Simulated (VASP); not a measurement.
# Co (P6_3/mmc) in VASP: further runs, part 3 of 3

VASP 6.6.1. The steps go on from the part before.

## (5) Electric field gradients, PBEsol, collinear spin, ferromagnetic start

This run uses another cell than the first one, of 11.24 Å³/atom.

Contents of INCAR:

```
SYSTEM = Co
  PREC = Accurate
  ENCUT = 520
  EDIFF = 1E-8
  ISMEAR = -1
  SIGMA = 0.05
  LREAL = .FALSE.
  LASPH = .TRUE.
  NELM = 150
  ALGO = Normal
  ISIF = 2
  LWAVE = .FALSE.
  LCHARG = .FALSE.
  ISPIN = 2
  MAGMOM = 2 2
  LORBIT = 11
  LMAXMIX = 4
  GGA = PS
  LEFG = .TRUE.
  NBANDS = 20
```

Contents of KPOINTS:

```
regular mesh
0
G
  19 19 10
  0 0 0
```

Contents of POSCAR:

```
Co
1.0
    2.5190008694      0.0000000000      0.0000000000
   -1.2595004347      2.1815187451      0.0000000000
    0.0000000000      0.0000000000      4.0910000000
Co
2
Direct
    0.3333333333      0.6666666667      0.2500000000
    0.6666666667      0.3333333333      0.7500000000
```

Potentials or basis: VASP PAW PBE potentials, release 64 (Co).

Launch:

```console
cat potpaw_PBE.64/Co/POTCAR > POTCAR
mpirun -np 1 vasp_std > vasp.out
```

OUTCAR:

```text
SYSTEM = Co
   PREC = Accurate
   ENCUT = 520
   EDIFF = 1E-8
   ISMEAR = -1
   LREAL = .FALSE.
   LASPH = .TRUE.
   NELM = 150
   ISIF = 2
   ISPIN = 2
   LORBIT = 11
   GGA = PS

 ion  position               nearest neighbor table
   1  0.333  0.667  0.250-   2 2.51   2 2.51   2 2.51   2 2.51   2 2.51   2 2.51
   2  0.667  0.333  0.750-   1 2.51   1 2.51   1 2.51   1 2.51   1 2.51   1 2.51

  LATTYP: Found a hexagonal cell.
 ALAT       =     2.5190008694
 C/A-ratio  =     1.6240566050

  Lattice vectors:

 A1 = (   2.5190008694,   0.0000000000,   0.0000000000)
 A2 = (  -1.2595004347,   2.1815187451,   0.0000000000)
 A3 = (   0.0000000000,   0.0000000000,   4.0910000000)

Analysis of symmetry for initial positions (statically):
=====================================================================
 Subroutine PRICEL returns:
 Original cell was already a primitive cell.

 Routine SETGRP: Setting up the symmetry group for a
 hexagonal supercell.

 Subroutine GETGRP returns: Found 24 space group operations
 (whereof 12 operations were pure point group operations)
 out of a pool of 24 trial point group operations.

The static configuration has the point symmetry D_3d.
 The point group associated with its full space group is D_6h.

Analysis of symmetry for dynamics (positions and initial velocities):
=====================================================================
 Subroutine PRICEL returns:
 Original cell was already a primitive cell.

 Routine SETGRP: Setting up the symmetry group for a
 hexagonal supercell.
[... 1292 lines left out ...]
  --------------------------------------------------------------------------------------
  -------------------------------------------------------------------------------------
  Total       -2.2623983     -2.2623983     -2.4703242      0.0000000      0.0000000      0.0000000
  in kB     -161.2363316   -161.2363316   -176.0547654      0.0000000      0.0000000      0.0000000
  external PRESSURE =    -166.1758095 kB  Pullay stress =       0.0000000 kB

 VOLUME and BASIS-vectors are now :
 -----------------------------------------------------------------------------
  energy-cutoff  :      520.00
  volume of cell :       22.48
      direct lattice vectors                 reciprocal lattice vectors
     2.519000869  0.000000000  0.000000000     0.396982793  0.229198122  0.000000000
    -1.259500435  2.181518745  0.000000000     0.000000000  0.458396244  0.000000000
     0.000000000  0.000000000  4.091000000     0.000000000  0.000000000  0.244439012

 POSITION                                       TOTAL-FORCE (eV/Angst)
 -----------------------------------------------------------------------------------
     -0.00000      1.45435      1.02275         0.000000     -0.000000      0.000000
      1.25950      0.72717      3.06825        -0.000000      0.000000      0.000000
 -----------------------------------------------------------------------------------
    total drift:                               -0.000000      0.000000     -0.000000

  FREE ENERGIE OF THE ION-ELECTRON SYSTEM (eV)
  ---------------------------------------------------
  free  energy   TOTEN  =       -15.3767137041 eV

  energy  without entropy=      -15.3612190739  energy(sigma->0) =      -15.36896639

 Electric field gradients (V/A^2)
---------------------------------------------------------------------
 ion       V_xx      V_yy      V_zz      V_xy      V_xz      V_yz
---------------------------------------------------------------------
   1       0.981     0.981    -1.962    -0.000     0.000    -0.000
   2       0.981     0.981    -1.962    -0.000    -0.000     0.000
---------------------------------------------------------------------

 Electric field gradients after diagonalization (V/A^2)
 (convention: |V_zz| > |V_xx| > |V_yy|)
----------------------------------------------------------------------
 ion       V_xx      V_yy      V_zz     asymmetry (V_yy - V_xx)/ V_zz
----------------------------------------------------------------------
   1       0.981     0.981    -1.962       0.000
   2       0.981     0.981    -1.962       0.000
----------------------------------------------------------------------

           NMR quadrupolar parameters

 Cq : quadrupolar parameter    Cq=e*Q*V_zz/h
 eta: asymmetry parameters     (V_yy - V_xx)/ V_zz
 Q  : nuclear electric quadrupole moment in mb (millibarn)
----------------------------------------------------------------------
 ion       Cq(MHz)       eta       Q (mb)
----------------------------------------------------------------------
   1      -0.005       0.000       1.000
   2      -0.005       0.000       1.000
----------------------------------------------------------------------

 total charge

# of ion       s       p       d       tot
------------------------------------------
    1        0.475   0.495   7.234   8.204
    2        0.475   0.495   7.234   8.204
--------------------------------------------------
tot          0.949   0.989  14.469  16.407

 magnetization (x)

# of ion       s       p       d       tot
------------------------------------------
    1       -0.014  -0.051   1.721   1.656
    2       -0.014  -0.051   1.721   1.656
--------------------------------------------------
tot         -0.029  -0.101   3.441   3.312
```

Run time: 6.8 min. Hardware: 1 thread of Oxide Virtual Turin-like, shared host; peak memory 0.22 GiB.

What came out:

* Free energy: -15.3767 eV
* Pressure: -16.6 GPa
* Net moment: 3.27 μB per cell
* Site moments: Co +1.66 μB
* Largest electric field gradient by atom: Co -2.0 V/Å²
* Valence electrons inside the program's atomic spheres: Co 8.20

Stress tensor (GPa, compression positive):
```
-16.12   0.00   0.00
  0.00 -16.12   0.00
  0.00   0.00 -17.61
```

Levels at points of the mesh, in eV from the Fermi level:
Spin up:
```tsv
k point	band 7	band 8	band 9	band 10	band 11	band 12	band 13	band 14	band 15	band 16
(0.00, 0.00, 0.00)	-2.24	-1.90	-1.90	-0.86	-0.86	-0.16	5.96	21.67	23.91	23.91
(0.00, 0.00, 0.50)	-2.59	-2.59	-1.16	-1.16	-1.16	-1.16	14.46	14.46	22.37	22.37
```
Spin down:
```tsv
k point	band 4	band 5	band 6	band 7	band 8	band 9	band 10	band 11
(0.00, 0.00, 0.00)	-0.89	-0.89	-0.54	-0.54	-0.16	-0.12	-0.12	1.02
(0.00, 0.00, 0.50)	-1.46	-0.94	-0.94	-0.94	-0.94	0.70	0.70	0.70
```

Electric field gradients, principal values (V/Å²):
| atom | least | middle | greatest (by size) |
| --- | --- | --- | --- |
| 1 Co | 0.981 | 0.981 | -1.962 |
| 2 Co | 0.981 | 0.981 | -1.962 |

Caveat: the cell stands under tension; without QUAD_EFG the Cq values of the log hold for a quadrupole moment of 1 mb, not for the nuclei; the PAW data sets were made with another functional, which shifts forces and pressure a little.

## (6) Overview

```csv
cell,gap on the mesh (eV),pressure (GPa),moment (μB)
"a = 2.468, b = 2.468, c = 4.008 Å, angles 90.0, 90.0, 120.0°, 2 atoms",none,-5.3,3.16
"a = 2.494, b = 2.494, c = 4.050 Å, angles 90.0, 90.0, 120.0°, 2 atoms",none,-11.4,3.22
"a = 2.485, b = 2.485, c = 4.036 Å, angles 90.0, 90.0, 120.0°, 2 atoms",none,-9.5,3.20
"a = 2.519, b = 2.519, c = 4.091 Å, angles 90.0, 90.0, 120.0°, 2 atoms",none,-16.6,3.27
```

Alike in all rows: task electric field gradients; level PBEsol; potentials or basis VASP PAW PBE potentials, release 64 (Co); spin collinear, ferromagnetic start; k mesh 19 × 19 × 10; cutoff (eV) 520; smearing fermi-dirac 0.05 eV.

Caveats: the cell stands under tension; the PAW data sets were made with another functional, which shifts forces and pressure a little.

Absolute energies hang on the potentials; compare differences alone.
